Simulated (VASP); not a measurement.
# P2Ir2O7 in VASP: notebook

P2Ir2O7 is run at these levels: PBE; tasks: single point, molecular dynamics.

Program: VASP 6.6.1. These are calculated values, not measurements. Logs are shortened: lines on timing, memory, paths and dates and some standing lists are left out, and cuts for length are marked.

### 1 The cell of the first run

The cell holds a slab with vacuum, 11 atoms: a = 5.346 Å, b = 4.712 Å, c = 14.454 Å, α = 90.00°, β = 90.00°, γ = 80.48°.

### 2 Single point, PBE

INCAR

```
SYSTEM = P2Ir2O7
ALGO = Normal ; EDIFF = 1E-6
ENCUT = 520 ; GGA = PE
ISIF = 2 ; ISMEAR = -1
LASPH = .True. ; LCHARG = .False.
LREAL = .False. ; LWAVE = .False.
NBANDS = 46 ; NELM = 100
PREC = Accurate ; SIGMA = 0.05
```

KPOINTS

```
k-points
0
Gamma
  3 3 1
  0 0 0
```

POSCAR

```
P2Ir2O7
1.0
    5.3460120000      0.0000000000      0.0000000000
    0.7790520000      4.6467280000      0.0000000000
    0.0000000000      0.0000000000     14.4542930000
O Ir P
7 2 2
Direct
    0.8138427393      0.1340885457      0.2232254459
    0.0961375186      0.2919094899      0.0112753353
    0.4426943083      0.8340520469      0.2108595695
    0.8475225129      0.7762055365      0.1103207192
    0.2130450132      0.4225209653      0.2717516519
    0.3498387513      0.7531549081      0.0284886296
    0.5509369735      0.2477874754      0.1040197539
    0.4208481260      0.7271682354      0.3382167499
    0.2156353446      0.5366212526      0.1222224428
    0.9739706541      0.2369189675      0.3064767678
    0.6474691957      0.9802951668      0.1545570579
```

Potentials or basis: VASP PAW PBE potentials, release 64 (O, Ir, P).

Started as:

```console
> cat potpaw_PBE.64/O/POTCAR potpaw_PBE.64/Ir/POTCAR potpaw_PBE.64/P/POTCAR > POTCAR
> mpirun -np 1 vasp_std > vasp.out
```

OUTCAR:

```text
SYSTEM = P2Ir2O7
   EDIFF = 1E-6
   ENCUT = 520
   GGA = PE
   ISIF = 2
   ISMEAR = -1
   LASPH = .True.
   LREAL = .False.
   NELM = 100
   PREC = Accurate

 ion  position               nearest neighbor table
   1  0.814  0.134  0.223-  11 1.59  10 1.60
   2  0.096  0.292  0.011-   9 2.13
   3  0.443  0.834  0.211-  11 1.61   8 1.92   9 2.38
   4  0.848  0.776  0.110-  11 1.46   9 2.11
   5  0.213  0.423  0.272-  10 1.74   8 2.18   9 2.23
   6  0.350  0.753  0.028-   9 1.91
   7  0.551  0.248  0.104-  11 1.47   9 2.08
   8  0.421  0.727  0.338-   3 1.92   5 2.18  10 3.13
   9  0.216  0.537  0.122-   6 1.91   7 2.08   4 2.11   2 2.13   5 2.23   3 2.38
  10  0.974  0.237  0.306-   1 1.60   5 1.74   8 3.13
  11  0.647  0.980  0.155-   4 1.46   7 1.47   1 1.59   3 1.61

  LATTYP: Found a simple monoclinic cell.
 ALAT       =     4.7115818071
 B/A-ratio  =     3.0678217193
 C/A-ratio  =     1.1346533328
 COS(beta)  =    -0.1653482911

  Lattice vectors:

 A1 = (   0.7790520000,   4.6467280000,   0.0000000000)
 A2 = (   0.0000000000,   0.0000000000, -14.4542930000)
 A3 = (  -5.3460120000,   0.0000000000,   0.0000000000)

Analysis of symmetry for initial positions (statically):
=====================================================================
 Subroutine PRICEL returns:
 Original cell was already a primitive cell.

 Routine SETGRP: Setting up the symmetry group for a
 simple monoclinic supercell.

 Subroutine GETGRP returns: Found  1 space group operations
 (whereof  1 operations were pure point group operations)
 out of a pool of  4 trial point group operations.

The static configuration has the point symmetry C_1 .

Analysis of symmetry for dynamics (positions and initial velocities):
=====================================================================
 Subroutine PRICEL returns:
 Original cell was already a primitive cell.

 Routine SETGRP: Setting up the symmetry group for a
 simple monoclinic supercell.

 Subroutine GETGRP returns: Found  1 space group operations
 (whereof  1 operations were pure point group operations)
 out of a pool of  4 trial point group operations.

The dynamic configuration has the point symmetry C_1 .

[... 98 lines left out ...]
   EDIFFG = 0.1E-04   stopping-criterion for IOM
   NSW    =      0    number of steps for IOM
   IBRION =     -1    ionic relax: 0-MD 1-quasi-New 2-CG
   NFREE  =      0    steps in history (QN), initial steepest desc. (CG)
   ISIF   =      2    stress and relaxation
   ISYM   =      2    0-nonsym 1-usesym 2-fastsym
   POTIM  = 0.5000    time-step for ionic-motion
   TEBEG  =    0.0;   TEEND  =   0.0 temperature during run
   PSTRESS=    0.0 pullay stress
   NELECT =      70.0000    total number of electrons
   NUPDOWN=      -1.0000    fix difference up-down
   EMIN   =  10.00;   EMAX   =-10.00  energy-range for DOS
   EFERMI =   0.00;   METHOD = LEGACY
   ISMEAR =    -1;   SIGMA  =   0.05  broadening in eV -4-tet -1-fermi 0-gaus
   EFERMI_NEDOS =   21; number of points for ismear=-14 and -15
   IALGO  =     38    algorithm
   IMIX   =      4    mixing-type and parameters
     AMIX     =   0.40;   BMIX     =  1.00
     AMIX_MAG =   1.60;   BMIX_MAG =  1.00
  volume/ion in A,a.u.               =      32.64       220.28
  Fermi-wavevector in a.u.,A,eV,Ry     =   0.949255  1.793832 12.260003  0.901085
  Thomas-Fermi vector in A             =   2.077520
   LORBIT       =      0    0 simple, 1 ext, 2 COOP (PROOUT), +10 PAW based schemes
   GGA     = PE    functional components
   LHFCALC =     F    Hartree Fock is set to
   AEXX    =    0.0000 exact exchange contribution
   IVDW    =     0    specifies the selected vdW correction
   LEPSILON=     F    determine dielectric tensor
   LRPA    =     F    only Hartree local field effects (RPA)
 non-spin polarized calculation
  energy-cutoff  :      520.00
  volume of cell :      359.07
 maximum number of plane-waves:      9677
   NGX = 19   NGY = 17   NGZ = 53

 number of electron      70.0000011 magnetization

 Free energy of the ion-electron system (eV)
  ---------------------------------------------------
  ext. energy  EPLUGINS =         0.00000000
  ---------------------------------------------------
  free energy    TOTEN  =       -64.80418803 eV

  energy without entropy =      -64.67929951  energy(sigma->0) =      -64.74174377

 E-fermi :  -2.0074     XC(G=0):  -5.1015

 val. band max:       -2.0238688911   @ k =   0.3333   0.3333   0.0000
 cond. band min:      -1.9595927760   @ k =   0.3333   0.0000   0.0000
 fundamental gap:      0.0642761151
 Fermi energy:        -2.0074496723

 k-point     1 :       0.0000    0.0000    0.0000
  band No.  band energies     occupation
      1     -25.4134      2.00000
      2     -23.3610      2.00000
      3     -22.6059      2.00000
      4     -22.0789      2.00000
      5     -22.0517      2.00000
      6     -19.3354      2.00000
[... 234 lines left out ...]
     45       3.7514      0.00000
     46       4.1893      0.00000

------------------------ aborting loop because EDIFF is reached ----------------------------------------

  FORCE on cell =-STRESS in cart. coord.  units (eV):
  Direction    XX          YY          ZZ          XY          YZ          ZX
  --------------------------------------------------------------------------------------
  -------------------------------------------------------------------------------------
  Total       -9.5125657     -4.6063255     -2.3648393     -3.5652896     -1.3209906      0.0561013
  in kB      -42.4457504    -20.5537546    -10.5520827    -15.9085782     -5.8943550      0.2503281
  external PRESSURE =     -24.5171959 kB  Pullay stress =       0.0000000 kB

 VOLUME and BASIS-vectors are now :
 -----------------------------------------------------------------------------
  energy-cutoff  :      520.00
  volume of cell :      359.07
      direct lattice vectors                 reciprocal lattice vectors
     5.346012000  0.000000000  0.000000000     0.187055323 -0.031360954  0.000000000
     0.779052000  4.646728000  0.000000000     0.000000000  0.215205194  0.000000000
     0.000000000  0.000000000 14.454293000     0.000000000  0.000000000  0.069183598

 POSITION                                       TOTAL-FORCE (eV/Angst)
 -----------------------------------------------------------------------------------
      4.45528      0.62307      3.22657         2.244566      0.895989      3.146635
      0.74137      1.35642      0.16298         1.053816      1.483492      3.962440
      3.01642      3.87561      3.04783         0.532870      0.807460     -1.695066
      5.13557      3.60682      1.59461         1.671055     -2.484901     -1.073896
      1.46811      1.96334      3.92798        -2.097535     -0.774404     -0.573363
      2.45699      3.49971      0.41178        -1.217842     -0.566916      2.392492
      3.13835      1.15140      1.50353        -2.212316      2.128925     -1.473201
      2.81636      3.37895      4.88868        -1.093743     -0.293124      1.055335
      1.57084      2.49353      1.76664         0.151214     -1.038215     -7.187735
      5.39143      1.10090      4.42990         1.520567      0.338185      0.879242
      4.22508      4.55516      2.23401        -0.552652     -0.496491      0.567118
 -----------------------------------------------------------------------------------
    total drift:                                0.000545      0.000884      0.001085

  FREE ENERGIE OF THE ION-ELECTRON SYSTEM (eV)
  ---------------------------------------------------
  free  energy   TOTEN  =       -64.8041880316 eV

  energy  without entropy=      -64.6792995106  energy(sigma->0) =      -64.74174377
```

OSZICAR:

```text
N       E                     dE             d eps       ncg     rms          rms(c)
DAV:   1     0.686215222783E+03    0.68622E+03   -0.30065E+04   460   0.128E+03
DAV:   2     0.376792156260E+02   -0.64854E+03   -0.60894E+03   556   0.337E+02
DAV:   3    -0.767270242147E+02   -0.11441E+03   -0.11130E+03   570   0.144E+02
[... 23 lines left out ...]
DAV:  27    -0.648041791246E+02   -0.53606E-05   -0.20210E-06   392   0.459E-03    0.323E-03
DAV:  28    -0.648041825030E+02   -0.33784E-05   -0.26401E-07   360   0.241E-03    0.249E-03
DAV:  29    -0.648041852570E+02   -0.27541E-05   -0.36699E-07   360   0.171E-03    0.702E-04
DAV:  30    -0.648041871152E+02   -0.18581E-05   -0.11454E-07   354   0.122E-03    0.645E-04
DAV:  31    -0.648041880316E+02   -0.91643E-06   -0.74590E-08   354   0.104E-03
   1 F= -.64804188E+02 E0= -.64741744E+02  d E =-.124889E+00
```

stdout:

```text
POSCAR found type information on POSCAR O IrP
 POSCAR found :  3 types and      11 ions
 scaLAPACK will be used
 LDA part: xc-table for (Slater+PW92), standard interpolation
 POSCAR, INCAR and KPOINTS ok, starting setup
 FFT: planning ... GRIDC
 FFT: planning ... GRID_SOFT
 FFT: planning ... GRID
 WAVECAR not read
 entering main loop
```

Run time: 3.9 min. Hardware: 1 thread of Intel Xeon Platinum 8488C (Sapphire Rapids), shared host; peak memory 0.41 GiB.

Results:

- Free energy: -64.8042 eV
- Largest force: 7.264 eV/Å
- Band gap on the k mesh: 0.06 eV, indirect (least direct gap 0.09 eV)

Forces in eV/Å, atoms in the order of the input:
```
O    2.245  0.896  3.147
O    1.054  1.483  3.962
O    0.533  0.807 -1.695
O    1.671 -2.485 -1.074
O   -2.098 -0.774 -0.573
O   -1.218 -0.567  2.392
O   -2.212  2.129 -1.473
Ir  -1.094 -0.293  1.055
Ir   0.151 -1.038 -7.188
P    1.521  0.338  0.879
P   -0.553 -0.496  0.567
```

Caveat: the k points lie up to 0.45 Å⁻¹ apart; spin-orbit coupling is left out, which moves the levels of the heavy elements.

### 3 Single point, PBE

INCAR

```
SYSTEM = P2Ir2O7
  PREC = Accurate
  ENCUT = 520
  EDIFF = 1E-6
  ISMEAR = -1
  SIGMA = 0.05
  LREAL = .FALSE.
  LASPH = .TRUE.
  NELM = 100
  ALGO = Normal
  ISIF = 2
  LWAVE = .FALSE.
  LCHARG = .FALSE.
  GGA = PE
  NBANDS = 46
```

KPOINTS

```
regular mesh
0
G
  3 3 1
  0 0 0
```

POSCAR

```
P2Ir2O7
1.0
    5.3460120000      0.0000000000      0.0000000000
    0.7790520000      4.6467280000      0.0000000000
    0.0000000000      0.0000000000     14.4542930000
O Ir P
7 2 2
Direct
    0.8298928538      0.1447603561      0.2296060416
    0.1106763982      0.3265618302      0.0330726657
    0.4302916627      0.8400756403      0.2050164612
    0.8624451975      0.7639844639      0.1135160329
    0.1869310583      0.4069719596      0.2652724004
    0.3147134154      0.7391179342      0.0436487623
    0.5208110712      0.2597731135      0.1025219981
    0.4189241100      0.7242272412      0.3403168180
    0.2191909214      0.5363335233      0.1180660998
    0.9981567596      0.2414049198      0.3152608018
    0.6432488778      0.9847260266      0.1416362599
```

Potentials or basis: VASP PAW PBE potentials, release 64 (O, Ir, P).

Started as:

```console
> cat potpaw_PBE.64/O/POTCAR potpaw_PBE.64/Ir/POTCAR potpaw_PBE.64/P/POTCAR > POTCAR
> mpirun -np 1 vasp_std > vasp.out
```

It took 5.6 min on 1 thread of Intel Xeon Platinum 8488C (Sapphire Rapids), shared host; peak memory 0.4 GiB.

Results (log left out):

- Free energy: -64.9087 eV
- Largest force: 14.652 eV/Å

Forces in eV/Å, atoms in the order of the input:
```
O   -0.127 -0.042  0.823
O   -2.857 -2.838 -0.492
O    1.487  0.701 -0.581
O   -0.891  0.312 -0.985
O    1.070  1.443 -0.678
O    6.835  9.759 -8.528
O    1.794  0.033 -1.403
Ir  -0.905  0.347 -0.942
Ir  -5.898 -6.185  7.998
P   -1.376 -1.715 -0.650
P    0.869 -1.812  5.438
```

Levels at points of the mesh, in eV from the Fermi level:
| k point | band 33 | band 34 | band 35 | band 36 | band 37 | band 38 |
| --- | --- | --- | --- | --- | --- | --- |
| (0.00, 0.00, 0.00) | -0.35 | -0.23 | -0.07 | -0.01 | 0.37 | 0.70 |

Caveat: the k points lie up to 0.45 Å⁻¹ apart; spin-orbit coupling is left out, which moves the levels of the heavy elements.

### 4 Single point, PBE

INCAR

```
PREC = Accurate
ENCUT = 520
EDIFF = 1E-6
ISMEAR = -1
SIGMA = 0.05
LREAL = F
LASPH = T
NELM = 100
ALGO = Normal
ISIF = 2
LWAVE = F
LCHARG = F
GGA = PE
NBANDS = 46
```

KPOINTS

```
regular mesh
0
Gamma
  3 3 1
```

POSCAR

```
P2Ir2O7
1.0
    5.3460120000      0.0000000000      0.0000000000
    0.7790520000      4.6467280000      0.0000000000
    0.0000000000      0.0000000000     14.4542930000
O Ir P
7 2 2
Direct
    0.8456462973      0.1548173252      0.2402399758
    0.0950141265      0.3200419736      0.0508121705
    0.4318978824      0.8536987747      0.1975284436
    0.8703279825      0.7523915753      0.1126224576
    0.1689567014      0.4085586675      0.2561944745
    0.3154106211      0.8039155724      0.0392225341
    0.5090209721      0.2811285705      0.0930214989
    0.4160633195      0.7216867439      0.3420881257
    0.2201797857      0.5338362822      0.1155599240
    1.0178060766      0.2355715678      0.3229676471
    0.6452820802      0.9736272491      0.1400455214
```

Potentials or basis: VASP PAW PBE potentials, release 64 (O, Ir, P).

Started as:

```console
> cat potpaw_PBE.64/O/POTCAR potpaw_PBE.64/Ir/POTCAR potpaw_PBE.64/P/POTCAR > POTCAR
> mpirun -np 1 vasp_std > vasp.out
```

OUTCAR:

```text
PREC = Accurate
   ENCUT = 520
   EDIFF = 1E-6
   ISMEAR = -1
   LREAL = F
   LASPH = T
   NELM = 100
   ISIF = 2
   GGA = PE

 ion  position               nearest neighbor table
   1  0.846  0.155  0.240-  10 1.59  11 2.07
   2  0.095  0.320  0.051-   9 1.60
   3  0.432  0.854  0.198-  11 1.59   8 2.19   9 2.35
   4  0.870  0.752  0.113-  11 1.51   9 1.98
   5  0.169  0.409  0.256-  10 1.57   9 2.15   8 2.47
   6  0.315  0.804  0.039-   9 1.82
   7  0.509  0.281  0.093-  11 1.66   9 1.82
   8  0.416  0.722  0.342-   3 2.19   5 2.47  10 2.96
   9  0.220  0.534  0.116-   2 1.60   7 1.82   6 1.82   4 1.98   5 2.15   3 2.35
  10  0.018  0.236  0.323-   5 1.57   1 1.59   8 2.96
  11  0.645  0.974  0.140-   4 1.51   3 1.59   7 1.66   1 2.07

  LATTYP: Found a simple monoclinic cell.
 ALAT       =     4.7115818071
 B/A-ratio  =     3.0678217193
 C/A-ratio  =     1.1346533328
 COS(beta)  =    -0.1653482911

  Lattice vectors:

 A1 = (   0.7790520000,   4.6467280000,   0.0000000000)
[... 184 lines left out ...]
      2     -22.7420      2.00000
      3     -22.1431      2.00000
      4     -21.7976      2.00000
      5     -21.4952      2.00000
      6     -20.7153      2.00000
[... 234 lines left out ...]
     45       3.8753      0.00000
     46       4.4161      0.00000

------------------------ aborting loop because EDIFF is reached ----------------------------------------

  FORCE on cell =-STRESS in cart. coord.  units (eV):
  Direction    XX          YY          ZZ          XY          YZ          ZX
  --------------------------------------------------------------------------------------
  -------------------------------------------------------------------------------------
  Total        7.9585100      2.3936905     -2.0514847      2.9800579      9.0121195      0.3348874
  in kB       35.5114427     10.6808188     -9.1538720     13.2972323     40.2127239      1.4942918
  external PRESSURE =      12.3461298 kB  Pullay stress =       0.0000000 kB

 VOLUME and BASIS-vectors are now :
 -----------------------------------------------------------------------------
  energy-cutoff  :      520.00
  volume of cell :      359.07
      direct lattice vectors                 reciprocal lattice vectors
     5.346012000  0.000000000  0.000000000     0.187055323 -0.031360954  0.000000000
     0.779052000  4.646728000  0.000000000     0.000000000  0.215205194  0.000000000
     0.000000000  0.000000000 14.454293000     0.000000000  0.000000000  0.069183598

 POSITION                                       TOTAL-FORCE (eV/Angst)
 -----------------------------------------------------------------------------------
      4.64145      0.71939      3.47250        -1.776323     -1.092582      0.024191
      0.75728      1.48715      0.73445        -6.526845     -6.821136     -5.594560
      2.97401      3.96691      2.85513         0.883588     -0.318548      1.667092
      5.23894      3.49616      1.62788        -2.419791      2.437028     -0.110630
      1.22153      1.89846      3.70311         2.388773      2.034772      0.587056
      2.31248      3.73558      0.56693         0.475153     -0.408670      0.093909
      2.94025      1.30633      1.34456         6.687819     -5.602666      0.402484
      2.78651      3.35348      4.94464        -1.278304      0.750713     -1.880725
      1.59297      2.48059      1.67034         2.871396      8.574012      4.871735
      0.27871      1.09464      4.66827        -0.465573     -1.494827     -1.446074
      4.20819      4.52418      2.02426        -0.839893      1.941902      1.385522
 -----------------------------------------------------------------------------------
    total drift:                                0.000046     -0.001178      0.001610

  FREE ENERGIE OF THE ION-ELECTRON SYSTEM (eV)
  ---------------------------------------------------
  free  energy   TOTEN  =       -64.7905793765 eV

  energy  without entropy=      -64.6984081981  energy(sigma->0) =      -64.74449379
```

stdout:

```text
POSCAR found type information on POSCAR O IrP
 POSCAR found :  3 types and      11 ions
 scaLAPACK will be used
 LDA part: xc-table for (Slater+PW92), standard interpolation
 POSCAR, INCAR and KPOINTS ok, starting setup
 FFT: planning ... GRIDC
 FFT: planning ... GRID_SOFT
 FFT: planning ... GRID
 WAVECAR not read
 entering main loop
```

Run time: 7.1 min. Hardware: 1 thread of Intel Xeon Platinum 8488C (Sapphire Rapids), shared host; peak memory 0.41 GiB.

What came out:

| Quantity | Value |
| --- | --- |
| Free energy | -64.7906 eV |
| Largest force | 10.974 eV/Å |
| Band gap on the k mesh | zero (band 35 reaches -1.59 eV, above the bottom of band 36 at -1.60 eV) |

Forces on the atoms (eV/Å):
```
O   -1.776 -1.093  0.024
O   -6.527 -6.821 -5.595
O    0.884 -0.319  1.667
O   -2.420  2.437 -0.111
O    2.389  2.035  0.587
O    0.475 -0.409  0.094
O    6.688 -5.603  0.402
Ir  -1.278  0.751 -1.881
Ir   2.871  8.574  4.872
P   -0.466 -1.495 -1.446
P   -0.840  1.942  1.386
```

Caveat: the k points lie up to 0.45 Å⁻¹ apart; spin-orbit coupling is left out, which moves the levels of the heavy elements.

[end of part 1 of 2]
